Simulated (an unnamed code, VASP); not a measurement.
# Be4TeSe3 in VASP and in the unnamed code

Contents of INCAR:

```
ALGO = Normal
EDIFF = 1E-6
EDIFFG = -0.08
ENCUT = 600
GGA = PE
IBRION = 2
ISIF = 3
ISMEAR = 0
LASPH = T
LCHARG = F
LREAL = Auto
LWAVE = F
NELM = 60
NSW = 36
PREC = Accurate
SIGMA = 0.15
```

Contents of KPOINTS:

```
k-points
0
Gamma
  2 2 2
```

File POSCAR:

```
Be4TeSe3
1.0
    7.3800000000      0.0000000000      0.0000000000
    0.0000000000      6.3900000000      0.0000000000
    0.0000000000      0.0000000000      6.0100000000
Be Te Se
8 2 6
Direct
    0.5000000000      0.8330000000      0.3750000000
    0.7500000000      0.6670000000      0.8750000000
    0.2500000000      0.6670000000      0.8750000000
    0.0000000000      0.8330000000      0.3750000000
    0.5000000000      0.1670000000      0.8750000000
    0.2500000000      0.3330000000      0.3750000000
    0.0000000000      0.1670000000      0.8750000000
    0.7500000000      0.3330000000      0.3750000000
    0.0000000000      0.8330000000      0.0000000000
    0.5000000000      0.1670000000      0.5000000000
    0.5000000000      0.8330000000      0.0000000000
    0.7500000000      0.6670000000      0.5000000000
    0.2500000000      0.6670000000      0.5000000000
    0.2500000000      0.3330000000      0.0000000000
    0.0000000000      0.1670000000      0.5000000000
    0.7500000000      0.3330000000      0.0000000000
```

Input for the unnamed code:

```yaml
crystal:
  lattice:
    - [7.38, 0.0, 0.0]
    - [0.0, 6.39, 0.0]
    - [0.0, 0.0, 6.01]
  atoms:
    - { symbol: Be, position: [0.5, 0.833, 0.375] }
    - { symbol: Be, position: [0.75, 0.667, 0.875] }
    - { symbol: Be, position: [0.25, 0.667, 0.875] }
    - { symbol: Be, position: [0.0, 0.833, 0.375] }
    - { symbol: Be, position: [0.5, 0.167, 0.875] }
    - { symbol: Be, position: [0.25, 0.333, 0.375] }
    - { symbol: Be, position: [0.0, 0.167, 0.875] }
    - { symbol: Be, position: [0.75, 0.333, 0.375] }
    - { symbol: Te, position: [0.0, 0.833, 0.0] }
    - { symbol: Te, position: [0.5, 0.167, 0.5] }
    - { symbol: Se, position: [0.5, 0.833, 0.0] }
    - { symbol: Se, position: [0.75, 0.667, 0.5] }
    - { symbol: Se, position: [0.25, 0.667, 0.5] }
    - { symbol: Se, position: [0.25, 0.333, 0.0] }
    - { symbol: Se, position: [0.0, 0.167, 0.5] }
    - { symbol: Se, position: [0.75, 0.333, 0.0] }
basis:
  ecutwfc: 420
kpoints:
  mp_grid: { grid: [2, 2, 2] }
hamiltonian:
  xc: pbe
scf:
  occupations: { method: gaussian, width: 0.15 }
  lower_state_search: "off"
output:
  forces: true
  stress: true
  eigenvalues: true
relax:
  adjacent_minimum: "off"
  f_tol: 0.08
  max_steps: 16
  cell: { stress_tol: 0.8 }
```

Alike in both runs: task relaxation of cell and atoms; functional PBE; k mesh 2 × 2 × 2; occupations gaussian, width 0.15 eV; no spin polarisation.

|  | VASP | unnamed code |
| --- | --- | --- |
| version | VASP 6.6.1 | unnamed code |
| potentials or method | VASP PAW PBE potentials, release 64 (Be, Te, Se) | scalar-relativistic, plane waves, PAW |
| plane-wave cutoff (eV) | 600 | 420 |
| valence electrons in the cell | 64 | 144 |

```tsv
	VASP	unnamed code	unnamed code less VASP
gap on the k mesh at the Fermi level, each at its own relaxed structure (eV)	2.85	2.87	+0.022
relaxed volume (Å³/atom)	18.70	18.65	-0.048
relaxed length of the cell vector where the two differ most in proportion (Å)	6.464	6.457	-0.0063
```

VASP's potentials hold 64 valence electrons a cell and the unnamed code's 144, so a difference there can come from the potentials and not from the codes.

The k mesh is coarse, so the values compare programs but aren't converged. Spin-orbit coupling is off throughout.

Run times:

|  | VASP | unnamed code |
| --- | --- | --- |
| wall time | not given | 43 s |
| run on | 1 core | 1 thread |
| processor | AMD EPYC 7R13 (Zen 3) | Intel Xeon Platinum 8488C (Sapphire Rapids) |
| launch command | `mpirun -np 1 vasp_std > vasp.out` | `dft run input.yaml --threads 1 --pin off --max-ram 2560MiB --backend cpu --events-out ev --progress --plain --runs-dir out` |

Each run was timed once on a shared host, so it is rough. The unnamed code's time covers its whole relaxation, of 5 steps. The unnamed code was a development build. These times show the scale of the cost.
